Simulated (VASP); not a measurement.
Runs of VASP 6.6.1 on Sr3Zn. Symmetry: Pm-3m, No. 221, cubic system. Conventional cell: a = 5.480 Å, b = 5.480 Å, c = 5.480 Å, α = 90.00°, β = 90.00°, γ = 90.00°. Sr (site symmetry 4/mmm) has 8 Sr at 3.87 Å and 4 Zn at 3.87 Å within 5.1 Å. Zn (site symmetry m-3m) has 12 Sr at 3.87 Å within 5.1 Å. 

| level | cutoff (eV) | gap on the mesh (eV) | pressure (GPa) |
| --- | --- | --- | --- |
| PBE | 500 | none | (a) |
| PBEsol | 500 | none | -1.0 |
| revPBE | 500 | none | 0.7 |
| r2SCAN | 550 | none | -0.2 |

Alike in all rows: task single point; potentials or basis VASP PAW PBE potentials, release 64 (Sr_sv, Zn); no spin polarisation; cell as given; k mesh 4 × 4 × 4; smearing fermi-dirac 0.1 eV.

Estimate the missing entries.

(a) 0.0.

Caveats: the PAW data sets were made with another functional, which shifts forces and pressure a little (at least some runs).

A k mesh can miss the band edges, and the runs leave out spin-orbit coupling on Sr.

A gap of «none» marks levels without a gap at the run's occupations.

Wall times with 4 atoms in the input: PBEsol single point, 42 s; revPBE single point, 47 s; PBE single point, 47 s; r2SCAN single point, 2.3 min. They ran on one MPI rank of Intel Xeon (Emerald Rapids) or Intel Xeon 8481C. Each time covers all that its run computed. The hosts were shared, so the times are rough.
